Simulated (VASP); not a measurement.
SrMo, 2 atoms in the cell. The structure is tetragonal, space group P4/mmm (No. 123). The conventional cell has a = 2.913 Å, b = 2.913 Å, c = 5.425 Å, α = 90.00°, β = 90.00°, γ = 90.00°. Within 3.8 Å of Sr (site symmetry 4/mmm) lie 4 Sr at 2.91 Å and 8 Mo at 3.41 Å. Within 3.8 Å of Mo (site symmetry 4/mmm) lie 4 Mo at 2.91 Å and 8 Sr at 3.41 Å. 

```yaml
Program: VASP 6.6.1
Task: single point
Functional: PBE
Potentials_or_basis: VASP PAW PBE potentials, release 64 (Sr_sv, Mo_sv)
Cutoff: 520 eV
k_mesh: 18 × 18 × 10
Occupations: gaussian, width 0.1 eV
Spin: no spin polarisation
Dipole_correction: no
Further_INCAR_settings: ALGO = Fast; EDIFF = 1e-07; NBANDS = 19
```

Potentials or basis: VASP PAW PBE potentials, release 64 (Sr_sv, Mo_sv).

Command:

```sh
$ cat potpaw_PBE.64/Sr_sv/POTCAR potpaw_PBE.64/Mo_sv/POTCAR > POTCAR
$ mpirun -np 1 vasp_std > vasp.out
```

Hardware: 1 thread of Intel Xeon 8259CL, with other jobs on the host.

Question: Estimate the wall time of this run.

Answer: Wall time 8.4 min on 1 thread of Intel Xeon 8259CL, with other jobs on the host, peak memory 0.4 GiB. Counts: scf iterations 21, k points 330.
